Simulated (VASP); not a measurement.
# Be2Co (P1) in VASP: relaxation of cell and atoms with PBE

Aim: the relaxation of cell and atoms of Be2Co with PBE.

Program: VASP 6.6.1. These are calculated values, not measurements. Logs are shortened: lines on timing, memory, paths and dates and some standing lists are left out, and cuts for length are marked.

## Step 1: The cell of the first run

The typed cell holds 6 atoms: a = 2.410 Å, b = 3.546 Å, c = 6.119 Å, α = 90.44°, β = 90.60°, γ = 90.95°.

## Step 2: Relaxation of cell and atoms, PBE

Contents of INCAR:

```
  PREC = Accurate
  ENCUT = 600
  EDIFF = 1E-7
  ISMEAR = 0
  SIGMA = 0.2
  LREAL = F
  LASPH = T
  NELM = 100
  ALGO = Fast
  ISIF = 3
  LWAVE = F
  LCHARG = F
  GGA = PE
  IBRION = 2
  NSW = 80
  EDIFFG = -0.025
```

Contents of KPOINTS:

```
Automatic mesh
0
Gamma
  8 6 4
```

Contents of POSCAR:

```
Be2Co
1.0
    0.0009821944      0.0238123216     -2.4097995701
    1.7848942850     -3.0639661604      0.0294773180
   -5.3111874688     -3.0388540876      0.0323537264
Be Co
4 2
Direct
    0.4949177893      0.5291830160      0.8489901210
    0.4662649861     -0.0001770024      0.3179081069
    0.4866069084     -0.0004453457      0.6483095965
    0.5327466156      0.5192534801      0.1776514416
    0.0134195603      0.4794280909      0.5032851626
    0.0060441402     -0.0272422388      0.0038555714
```

Potentials or basis: VASP PAW PBE potentials, release 64 (Be, Co).

The run is started by

```console
> cat potpaw_PBE.64/Be/POTCAR potpaw_PBE.64/Co/POTCAR > POTCAR
> mpirun -np 1 vasp_std > vasp.out
```

OUTCAR:

```text
PREC = Accurate
   ENCUT = 600
   EDIFF = 1E-7
   ISMEAR = 0
   LREAL = F
   LASPH = T
   NELM = 100
   ISIF = 3
   GGA = PE
   IBRION = 2
   NSW = 80
   EDIFFG = -0.025

 ion  position               nearest neighbor table
   1  0.495  0.529  0.849-   4 2.01   3 2.08   6 2.19   6 2.20   3 2.24   5 2.41   5 2.47   6 2.48
                             6 2.53
   2  0.466  1.000  0.318-   4 1.91   3 2.02   4 2.04   6 2.21   5 2.33   6 2.33   5 2.40   5 2.42
                             5 2.55
   3  0.487  1.000  0.648-   2 2.02   1 2.08   1 2.24   5 2.25   5 2.30   5 2.32   5 2.42   6 2.48
                             6 2.50
   4  0.533  0.519  0.178-   2 1.91   1 2.01   2 2.04   6 2.24   5 2.30   6 2.32   5 2.37   6 2.50
                             6 2.52
   5  0.013  0.479  0.503-   3 2.25   3 2.30   4 2.30   3 2.32   2 2.33   4 2.37   2 2.40   1 2.41
                             2 2.42   3 2.42   1 2.47   2 2.55
   6  0.006  0.973  0.004-   1 2.19   1 2.20   2 2.21   4 2.24   4 2.32   2 2.33   3 2.48   1 2.48
                             4 2.50   3 2.50   4 2.52   1 2.53

  LATTYP: Found a triclinic cell.
 ALAT       =     4.2541537569
 B/A-ratio  =     0.5664857350
 C/A-ratio  =     1.4384017952
 COS(alpha) =     0.0105477517
 COS(beta)  =     0.0124290821
 COS(gamma) =     0.5526114418

  Lattice vectors:

 A1 = (   1.7858764794,  -3.0401538388,  -2.3803222521)
 A2 = (   0.0009821944,   0.0238123216,  -2.4097995701)
 A3 = (   5.3111874688,   3.0388540876,  -0.0323537264)

Analysis of symmetry for initial positions (statically):
=====================================================================
 Subroutine PRICEL returns:
 Original cell was already a primitive cell.

 Routine SETGRP: Setting up the symmetry group for a
 triclinic supercell.

 Subroutine GETGRP returns: Found  1 space group operations
 (whereof  1 operations were pure point group operations)
 out of a pool of  2 trial point group operations.

The static configuration has the point symmetry C_1 .

Analysis of symmetry for dynamics (positions and initial velocities):
=====================================================================
 Subroutine PRICEL returns:
 Original cell was already a primitive cell.

 Routine SETGRP: Setting up the symmetry group for a
 triclinic supercell.

 Subroutine GETGRP returns: Found  1 space group operations
 (whereof  1 operations were pure point group operations)
 out of a pool of  2 trial point group operations.

The dynamic configuration has the point symmetry C_1 .

 Subroutine INISYM returns: Found  1 space group operations
 (whereof  1 operations are pure point group operations),
 and found     1 'primitive' translations

----------------------------------------------------------------------------------------

                                     Primitive cell

  volume of cell :      52.2811

  direct lattice vectors                    reciprocal lattice vectors
     0.000982194  0.023812322 -2.409799570    -0.000182732 -0.004099139 -0.415012851
     1.784894285 -3.063966160  0.029477318     0.140055539 -0.244808609 -0.002361980
    -5.311187469 -3.038854088  0.032353726    -0.141214343 -0.082271905 -0.000870523

  length of vectors
     2.409917418  3.546068972  6.119182401     0.415033134  0.282050329  0.163434742

  position of ions in fractional coordinates (direct lattice)
     0.494917789  0.529183016  0.848990121
     0.466264986  0.999822998  0.317908107
     0.486606908  0.999554654  0.648309596
     0.532746616  0.519253480  0.177651442
     0.013419560  0.479428091  0.503285163
     0.006044140  0.972757761  0.003855571

  ion indices of the primitive-cell ions
   primitive index   ion index
                 1           1
                 2           2
                 3           3
                 4           4
                 5           5
                 6           6

----------------------------------------------------------------------------------------

 KPOINTS: Automatic mesh

Automatic generation of k-mesh.
 Grid dimensions read from file:
 generate k-points for:    8    6    4

 Generating k-lattice:

  Cartesian coordinates                     Fractional coordinates (reciprocal lattice)
    -0.000022842 -0.000512392 -0.051876606     0.125000000 -0.000000000 -0.000000000
     0.023342590 -0.040801435 -0.000393663     0.000000000  0.166666667 -0.000000000
    -0.035303586 -0.020567976 -0.000217631    -0.000000000  0.000000000  0.250000000

  Length of vectors
     0.051879142  0.047008388  0.040858685

  Shift w.r.t. Gamma in fractional coordinates (k-lattice)
     0.000000000  0.000000000  0.000000000

 Subroutine IBZKPT returns following result:
 ===========================================

 Found    100 irreducible k-points:

 Following reciprocal coordinates:
            Coordinates               Weight
  0.000000  0.000000  0.000000      1.000000
  0.125000  0.000000  0.000000      2.000000
  0.250000  0.000000  0.000000      2.000000
  0.375000 -0.000000  0.000000      2.000000
  0.500000  0.000000  0.000000      1.000000
 -0.000000  0.166667 -0.000000      2.000000
[... 16 lines left out ...]
  0.125000  0.500000  0.000000      2.000000
  0.250000  0.500000 -0.000000      2.000000
 [... further k-points ...]
   k-points           NKPTS =    100   k-points in BZ     NKDIM =    100   number of bands    NBANDS=     17
   number of dos      NEDOS =    301   number of ions     NIONS =      6
   total plane-waves  NPLWV =  28000
   dimension x,y,z NGX =    20 NGY =   28 NGZ =   50
   dimension x,y,z NGXF=    40 NGYF=   56 NGZF=  100
   ions per type =               4   2
   NGX,Y,Z   is equivalent  to a cutoff of  13.80, 13.13, 13.58 a.u.
   NGXF,Y,Z  is equivalent  to a cutoff of  27.59, 26.25, 27.17 a.u.
 SYSTEM =  unknown system
   PREC   = accura    normal or accurate (medium, high low for compatibility)
   ISTART =      0    job   : 0-new  1-cont  2-samecut
   ICHARG =      2    charge: 1-file 2-atom 10-const
   ISPIN  =      1    spin polarized calculation?
   LNONCOLLINEAR =      F non collinear calculations
   LSORBIT =      F    spin-orbit coupling
   LASPH  =      T    aspherical Exc in radial PAW
   ENCUT  =  600.0 eV  44.10 Ry    6.64 a.u.   4.81  7.08 12.22*2*pi/ulx,y,z
   NELM   =    100;   NELMIN=  2; NELMDL= -5     # of ELM steps
   EDIFF  = 0.1E-06   stopping-criterion for ELM
   LREAL  =      F    real-space projection
   EDIFFG = -.3E-01   stopping-criterion for IOM
   NSW    =     80    number of steps for IOM
   IBRION =      2    ionic relax: 0-MD 1-quasi-New 2-CG
   NFREE  =      1    steps in history (QN), initial steepest desc. (CG)
   ISIF   =      3    stress and relaxation
   ISYM   =      2    0-nonsym 1-usesym 2-fastsym
   POTIM  = 0.5000    time-step for ionic-motion
   TEBEG  =    0.0;   TEEND  =   0.0 temperature during run
   PSTRESS=    0.0 pullay stress
   NELECT =      26.0000    total number of electrons
   NUPDOWN=      -1.0000    fix difference up-down
   EMIN   =  10.00;   EMAX   =-10.00  energy-range for DOS
   EFERMI =   0.00;   METHOD = LEGACY
   ISMEAR =     0;   SIGMA  =   0.20  broadening in eV -4-tet -1-fermi 0-gaus
   EFERMI_NEDOS =   21; number of points for ismear=-14 and -15
   IALGO  =     68    algorithm
   IMIX   =      4    mixing-type and parameters
     AMIX     =   0.40;   BMIX     =  1.00
     AMIX_MAG =   1.60;   BMIX_MAG =  1.00
  volume/ion in A,a.u.               =       8.71        58.80
  Fermi-wavevector in a.u.,A,eV,Ry     =   1.297033  2.451037 22.889007  1.682295
  Thomas-Fermi vector in A             =   2.428451
   LORBIT       =      0    0 simple, 1 ext, 2 COOP (PROOUT), +10 PAW based schemes
   GGA     = PE    functional components
   LHFCALC =     F    Hartree Fock is set to
   AEXX    =    0.0000 exact exchange contribution
   IVDW    =     0    specifies the selected vdW correction
   LEPSILON=     F    determine dielectric tensor
   LRPA    =     F    only Hartree local field effects (RPA)
 conjugate gradient relaxation of ions
 non-spin polarized calculation
 RMM-DIIS sequential band-by-band and
 Gauss-broadening in eV      SIGMA  =   0.20
  energy-cutoff  :      600.00
  volume of cell :       52.28
 maximum number of plane-waves:      1769
   NGX =  9   NGY = 15   NGZ = 25

--------------------------------------- Ionic step        1  -------------------------------------------

 number of electron      25.9999997 magnetization

 Free energy of the ion-electron system (eV)
  ---------------------------------------------------
  ext. energy  EPLUGINS =         0.00000000
  ---------------------------------------------------
  free energy    TOTEN  =       -30.39196354 eV

  energy without entropy =      -30.34361626  energy(sigma->0) =      -30.36778990

------------------------ aborting loop because EDIFF is reached ----------------------------------------

  FORCE on cell =-STRESS in cart. coord.  units (eV):
  Direction    XX          YY          ZZ          XY          YZ          ZX
  --------------------------------------------------------------------------------------
  -------------------------------------------------------------------------------------
  Total       -0.9202024     -0.2646250     -0.9553414      0.2896311      0.6429480      0.2281442
  in kB      -28.2000016     -8.1095490    -29.2768526      8.8758722     19.7034217      6.9915780
  external PRESSURE =     -21.8621344 kB  Pullay stress =       0.0000000 kB
[... 101 lines left out ...]
  FREE ENERGIE OF THE ION-ELECTRON SYSTEM (eV)
  ---------------------------------------------------
  free  energy   TOTEN  =       -30.7084672995 eV

  energy  without entropy=      -30.6597256727  energy(sigma->0) =      -30.68409649

[... ionic steps 4 to 16 ...]

--------------------------------------- Ionic step       17  -------------------------------------------

 number of electron      26.0000000 magnetization

------------------------ aborting loop because EDIFF is reached ----------------------------------------

  FORCE on cell =-STRESS in cart. coord.  units (eV):
  Direction    XX          YY          ZZ          XY          YZ          ZX
  --------------------------------------------------------------------------------------
  -------------------------------------------------------------------------------------
  Total        0.0595946      0.0999716      0.0500011     -0.0325892     -0.0032646     -0.0093175
  in kB        1.8840886      3.1606126      1.5807906     -1.0303106     -0.1032111     -0.2945722
  external PRESSURE =       2.2084973 kB  Pullay stress =       0.0000000 kB
[... 65 lines left out ...]
  energy  without entropy=      -30.7238503418  energy(sigma->0) =      -30.74668096

--------------------------------------- Ionic step       19  -------------------------------------------

 number of electron      26.0000000 magnetization

 Free energy of the ion-electron system (eV)
  ---------------------------------------------------
  ext. energy  EPLUGINS =         0.00000000
  ---------------------------------------------------
  free energy    TOTEN  =       -30.76951359 eV

  energy without entropy =      -30.72384109  energy(sigma->0) =      -30.74667734

 E-fermi :   8.1440     XC(G=0): -11.9460

 val. band max:        8.1239768165   @ k =  -0.2500   0.3333   0.5000
 cond. band min:       8.1509385877   @ k =   0.2500  -0.0000   0.2500
 fundamental gap:      0.0269617712
 Fermi energy:         8.1440118078

 k-point     1 :       0.0000    0.0000    0.0000
  band No.  band energies     occupation
      1      -1.8158      2.00000
      2       1.0635      2.00000
      3       1.7670      2.00000
      4       5.0088      2.00000
      5       5.0096      2.00000
      6       5.2001      2.00000
[... 9 lines left out ...]
     16      12.0696      0.00000
     17      12.4212      0.00000
[... 443 lines left out ...]
      1       1.8860      2.00000
      2       1.8885      2.00000
      3       3.8230      2.00000
      4       3.8241      2.00000
      5       4.6584      2.00000
      6       4.6601      2.00000
[... 9 lines left out ...]
     16       9.2049      0.00000
     17      14.5427      0.00000

 [... further k-points ...]

------------------------ aborting loop because EDIFF is reached ----------------------------------------

  FORCE on cell =-STRESS in cart. coord.  units (eV):
  Direction    XX          YY          ZZ          XY          YZ          ZX
  --------------------------------------------------------------------------------------
  -------------------------------------------------------------------------------------
  Total       -0.0223774     -0.0328930     -0.0689812      0.0205455      0.0168959      0.0012703
  in kB       -0.7060485     -1.0378354     -2.1764867      0.6482501      0.5330990      0.0400795
  external PRESSURE =      -1.3067902 kB  Pullay stress =       0.0000000 kB
[... 21 lines left out ...]
  FREE ENERGIE OF THE ION-ELECTRON SYSTEM (eV)
  ---------------------------------------------------
  free  energy   TOTEN  =       -30.7695135893 eV

  energy  without entropy=      -30.7238410916  energy(sigma->0) =      -30.74667734

 reached required accuracy - stopping structural energy minimisation
```

Wall time 36 min (1 thread of Intel Xeon 8259CL, shared host); peak memory 0.26 GiB.

Results:

```yaml
Free_energy: -30.7695 eV
Relaxed_volume: 8.46 Å³/atom
Relaxed_cell: a = 2.390 Å, b = 3.503 Å, c = 6.065 Å, α = 90.01°, β = 90.02°, γ = 90.02°
Space_group_after_relaxing_to_0.1_Å: P6/mmm (No. 191)
Energy_gained_by_relaxing: 62.9 meV/atom
Ionic_steps: 19
Pressure_after_relaxing: -0.1 GPa
Largest_force_after_relaxing: 0.024 eV/Å
Band_gap_on_the_k_mesh: zero (bands 13 and 14 overlap by 2.20 eV)
```

Forces in eV/Å, atoms in the order of the input:
```
Be   0.008  0.010  0.000
Be  -0.006 -0.011 -0.021
Be   0.005  0.012  0.016
Be  -0.007 -0.006  0.000
Co   0.002 -0.002  0.001
Co  -0.003 -0.003  0.004
```

Step by step:
| step | energy change (eV) | largest force (eV/Å) | pressure (GPa) | volume (Å³) |
| --- | --- | --- | --- | --- |
| 1 | 0.0000 | 1.6179 | -2.19 | 52.28 |
| 2 | -0.2764 | 0.6465 | -1.38 | 51.38 |
| 3 | -0.3165 | 0.8300 | 0.00 | 50.88 |
| 4 | -0.3664 | 0.2117 | 0.37 | 50.67 |
| 5 | -0.3666 | 0.2322 | 0.42 | 50.65 |
| 6 | -0.3725 | 0.0882 | -0.24 | 50.82 |
| 7 | -0.3725 | 0.1038 | -0.31 | 50.84 |
| 8 | -0.3739 | 0.0638 | 0.09 | 50.73 |
| 9 | -0.3742 | 0.0652 | 0.32 | 50.66 |
| 10 | -0.3742 | 0.0659 | 0.36 | 50.65 |
| 11 | -0.3748 | 0.0601 | -0.09 | 50.77 |
| 12 | -0.3749 | 0.0570 | -0.36 | 50.85 |
| 13 | -0.3754 | 0.0489 | -0.31 | 50.83 |
| 14 | -0.3764 | 0.0494 | -0.17 | 50.79 |
| 15 | -0.3765 | 0.0634 | -0.08 | 50.77 |
| 16 | -0.3771 | 0.0432 | 0.10 | 50.71 |
| 17 | -0.3772 | 0.0375 | 0.22 | 50.68 |
| 18 | -0.3775 | 0.0251 | -0.13 | 50.77 |
| 19 | -0.3776 | 0.0244 | -0.13 | 50.78 |

Final structure:
```
Be Co
1.0
     0.00008    0.00066   -2.39025
     1.75164   -3.03349    0.00050
    -5.25237   -3.03217    0.00061
Be Co
4 2
Direct
  0.49462 0.50037 0.83350
  0.49075 0.99963 0.33324
  0.50789 0.00040 0.66673
  0.50644 0.49969 0.16658
  0.99988 0.49993 0.50002
  0.00042 0.99998 0.99993
```

Caveat: the run has no spin polarisation.

The gap in the log of VASP goes by the Fermi energy; the results here count the filled bands.